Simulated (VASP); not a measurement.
# BN (Fm-3m) in VASP: settings compared, part 2 of 2

VASP 6.6.1. The steps go on from the part before.

### Step 3. Single point, PBE

INCAR

```
  PREC = Accurate
  ENCUT = 600
  EDIFF = 1E-6
  ISMEAR = 0
  SIGMA = 0.01
  LREAL = False
  LASPH = True
  NELM = 120
  ALGO = Normal
  ISIF = 2
  LWAVE = False
  LCHARG = False
  GGA = PE
  NBANDS = 11
  GGA_COMPAT = False
```

KPOINTS

```
regular mesh
0
Gamma
  8 8 8
```

POSCAR

```
BN
1.0
    0.0000000000      1.7458259350      1.7458259350
    1.7458259350      0.0000000000      1.7458259350
    1.7458259350      1.7458259350      0.0000000000
B N
1 1
Direct
    0.0000000000      0.0000000000      0.0000000000
    0.5000000000      0.5000000000      0.5000000000
```

Potentials or basis: VASP PAW PBE potentials, release 64 (B, N).

Command:

```console
$ cat potpaw_PBE.64/B/POTCAR potpaw_PBE.64/N/POTCAR > POTCAR
$ mpirun -np 1 vasp_std > vasp.out
```

OUTCAR:

```text
PREC = Accurate
   ENCUT = 600
   EDIFF = 1E-6
   ISMEAR = 0
   LREAL = False
   LASPH = True
   NELM = 120
   ISIF = 2
   GGA = PE

 ion  position               nearest neighbor table
   1  0.000  0.000  0.000-   2 1.75   2 1.75   2 1.75   2 1.75   2 1.75   2 1.75
   2  0.500  0.500  0.500-   1 1.75   1 1.75   1 1.75   1 1.75   1 1.75   1 1.75

  LATTYP: Found a face centered cubic cell.
 ALAT       =     3.4916518700

  Lattice vectors:

 A1 = (   0.0000000000,   1.7458259350,   1.7458259350)
 A2 = (   1.7458259350,   0.0000000000,   1.7458259350)
 A3 = (   1.7458259350,   1.7458259350,   0.0000000000)

Analysis of symmetry for initial positions (statically):
=====================================================================
 Subroutine PRICEL returns:
 Original cell was already a primitive cell.

 Routine SETGRP: Setting up the symmetry group for a
 face centered cubic supercell.

 Subroutine GETGRP returns: Found 48 space group operations
 (whereof 48 operations were pure point group operations)
 out of a pool of 48 trial point group operations.

The static configuration has the point symmetry O_h .

Analysis of symmetry for dynamics (positions and initial velocities):
[... 165 lines left out ...]

 k-point     1 :       0.0000    0.0000    0.0000
  band No.  band energies     occupation
      1     -12.1043      2.00000
      2       9.5265      2.00000
      3       9.5265      2.00000
      4       9.5265      2.00000
      5      19.6302      0.00000
      6      22.4952      0.00000
      7      22.4952      0.00000
      8      22.4952      0.00000
      9      28.9931      0.00000
     10      28.9931      0.00000
     11      28.9931      0.00000
[... 309 lines left out ...]
 k-point    24 :      -0.3750    0.2500    0.1250
  band No.  band energies     occupation
      1      -5.8193      2.00000
      2      -1.1659      2.00000
      3       4.8869      2.00000
      4       6.8761      2.00000
      5      16.5404      0.00000
      6      17.0972      0.00000
      7      21.9478      0.00000
      8      25.1182      0.00000
      9      31.4064      0.00000
     10      33.1871      0.00000
     11      43.1018      0.00000

 [... further k-points ...]
[... 5 lines left out ...]
  --------------------------------------------------------------------------------------
  -------------------------------------------------------------------------------------
  Total        0.2392272      0.2392272      0.2392272      0.0000000     -0.0000000      0.0000000
  in kB       36.0154093     36.0154093     36.0154093      0.0000000     -0.0000000      0.0000000
  external PRESSURE =      36.0154093 kB  Pullay stress =       0.0000000 kB

 VOLUME and BASIS-vectors are now :
 -----------------------------------------------------------------------------
  energy-cutoff  :      600.00
  volume of cell :       10.64
      direct lattice vectors                 reciprocal lattice vectors
     0.000000000  1.745825935  1.745825935    -0.286397395  0.286397395  0.286397395
     1.745825935  0.000000000  1.745825935     0.286397395 -0.286397395  0.286397395
     1.745825935  1.745825935  0.000000000     0.286397395  0.286397395 -0.286397395

 POSITION                                       TOTAL-FORCE (eV/Angst)
 -----------------------------------------------------------------------------------
      0.00000      0.00000      0.00000         0.000000      0.000000      0.000000
      1.74583      1.74583      1.74583        -0.000000     -0.000000      0.000000
 -----------------------------------------------------------------------------------
    total drift:                                0.000000      0.000000      0.000000

  FREE ENERGIE OF THE ION-ELECTRON SYSTEM (eV)
  ---------------------------------------------------
  free  energy   TOTEN  =       -13.9444202729 eV

  energy  without entropy=      -13.9444202729  energy(sigma->0) =      -13.94442027
```

stdout:

```text
POSCAR found type information on POSCAR B N
 POSCAR found :  2 types and       2 ions
 scaLAPACK will be used
 LDA part: xc-table for (Slater+PW92), standard interpolation
 POSCAR, INCAR and KPOINTS ok, starting setup
 FFT: planning ... GRIDC
 FFT: planning ... GRID_SOFT
 FFT: planning ... GRID
 WAVECAR not read
 entering main loop
```

Run time: 2.6 s. Hardware: 1 thread of Intel Xeon 6975P-C (Granite Rapids), shared host; peak memory 0.11 GiB.

Results:

```yaml
Free_energy: -13.9444 eV
Pressure: 3.6 GPa
Band_gap_on_the_k_mesh: 1.33 eV, indirect (least direct gap 5.85 eV)
```

### Step 4. Single point, r2SCAN

POSCAR is that of step 3.

INCAR.step1

```
SYSTEM = BN
PREC = Accurate
ENCUT = 660
ISMEAR = 0
SIGMA = 0.01
LREAL = .False.
LASPH = .True.
NELM = 120
NBANDS = 11
GGA = PE
ALGO = Normal
EDIFF = 1E-5
LWAVE = .True.
LCHARG = .False.
GGA_COMPAT = .False.
```

INCAR.step2

```
SYSTEM = BN
PREC = Accurate
ENCUT = 660
EDIFF = 1E-6
ISMEAR = 0
SIGMA = 0.01
LREAL = .False.
LASPH = .True.
NELM = 120
ALGO = Normal
ISIF = 2
LWAVE = .False.
LCHARG = .True.
METAGGA = R2SCAN
LMIXTAU = .True.
LELF = .True.
LVHAR = .True.
NBANDS = 11
ISTART = 1
GGA_COMPAT = .False.
```

KPOINTS

```
regular mesh
0
Gamma
  4 4 4
  0 0 0
```

Command:

```console
$ cat potpaw_PBE.64/B/POTCAR potpaw_PBE.64/N/POTCAR > POTCAR
$ cp INCAR.step1 INCAR
$ mpirun -np 1 vasp_std > vasp.out
$ cp INCAR.step2 INCAR
$ mpirun -np 1 vasp_std > vasp.out
```

It took 7.1 s on 1 thread of Intel Xeon 6975P-C (Granite Rapids), shared host; peak memory 0.13 GiB.

The run converged. Its results:

- Free energy: -15.2221 eV
- Pressure: 0.4 GPa
- Band gap on the k mesh: 2.00 eV, indirect (least direct gap 6.42 eV)

Levels at points of the mesh, in eV from the valence-band top:
| k point | band 1 | band 2 | band 3 | band 4 | band 5 | band 6 | band 7 | band 8 |
| --- | --- | --- | --- | --- | --- | --- | --- | --- |
| (0.00, 0.00, 0.00) | -23.01 | -0.20 | -0.20 | -0.20 | 10.54 | 13.82 | 13.82 | 13.82 |
| (0.50, 0.00, 0.00) | -17.63 | -12.48 | 0.00 | 0.00 | 6.42 | 6.42 | 8.63 | 15.39 |
| (0.50, 0.50, 0.00) | -14.79 | -11.65 | -5.20 | -5.20 | 2.00 | 10.26 | 16.56 | 16.56 |

Caveat: the k points lie up to 0.78 Å⁻¹ apart; the PAW data sets were made with another functional, which shifts forces and pressure a little. r2SCAN opens gaps a little over a GGA but as a rule still falls short of measured ones.

### Step 5. Single point, r2SCAN

POSCAR is that of step 4.

INCAR.step1

```
SYSTEM = BN
ALGO = Normal ; EDIFF = 1E-5
ENCUT = 660 ; GGA = PE
GGA_COMPAT = .FALSE. ; ISMEAR = 0
LASPH = .TRUE. ; LCHARG = .FALSE.
LREAL = .FALSE. ; LWAVE = .TRUE.
NBANDS = 11 ; NELM = 120
PREC = Accurate ; SIGMA = 0.01
```

INCAR.step2

```
SYSTEM = BN
ALGO = Normal ; EDIFF = 1E-6
ENCUT = 660 ; GGA_COMPAT = .FALSE.
ISIF = 2 ; ISMEAR = 0
ISTART = 1 ; LASPH = .TRUE.
LCHARG = .TRUE. ; LELF = .TRUE.
LMIXTAU = .TRUE. ; LREAL = .FALSE.
LVHAR = .TRUE. ; LWAVE = .FALSE.
METAGGA = R2SCAN ; NBANDS = 11
NELM = 120 ; PREC = Accurate
SIGMA = 0.01
```

KPOINTS

```
k-points
0
G
  6 6 6
  0 0 0
```

Command:

```console
$ cat potpaw_PBE.64/B/POTCAR potpaw_PBE.64/N/POTCAR > POTCAR
$ cp INCAR.step1 INCAR
$ mpirun -np 1 vasp_std > vasp.out
$ cp INCAR.step2 INCAR
$ mpirun -np 1 vasp_std > vasp.out
```

Run time: 9 s. Hardware: 1 thread of Intel Xeon 6975P-C (Granite Rapids), shared host; peak memory 0.13 GiB.

The run converged. Its results:

```yaml
Free_energy: -15.4103 eV
Pressure: 0.4 GPa
Band_gap_on_the_k_mesh: 1.32 eV, indirect (least direct gap 6.50 eV)
```

Levels at points of the mesh, in eV from the valence-band top:
| k point | band 2 | band 3 | band 4 | band 5 | band 6 | band 7 |
| --- | --- | --- | --- | --- | --- | --- |
| (0.00, 0.00, 0.00) | -0.93 | -0.93 | -0.93 | 9.82 | 13.14 | 13.14 |
| (0.50, 0.00, 0.00) | -13.18 | -0.74 | -0.74 | 5.76 | 5.76 | 7.92 |
| (0.50, 0.50, 0.00) | -12.35 | -5.92 | -5.92 | 1.32 | 9.58 | 15.86 |

Caveat: the k points lie up to 0.52 Å⁻¹ apart; the PAW data sets were made with another functional, which shifts forces and pressure a little. r2SCAN opens gaps a little over a GGA but as a rule still falls short of measured ones.

### Step 6. The runs side by side

| level | k mesh | cutoff (eV) | gap on the mesh (eV) | pressure (GPa) |
| --- | --- | --- | --- | --- |
| PBEsol | 6 × 6 × 6 | 600 | 1.21 | -3.2 |
| PBE | 8 × 8 × 8 | 600 | 1.33 | 3.6 |
| r2SCAN | 4 × 4 × 4 | 660 | 2.00 | 0.4 |
| r2SCAN | 6 × 6 × 6 | 660 | 1.32 | 0.4 |

Alike in all rows: task single point; potentials or basis VASP PAW PBE potentials, release 64 (B, N); no spin polarisation; cell as given; smearing gaussian 0.01 eV.

Caveats: some runs use coarse meshes; the PAW data sets were made with another functional, which shifts forces and pressure a little (some runs).

Total energies depend on the potentials used, so only differences within one code and one set of settings carry meaning.
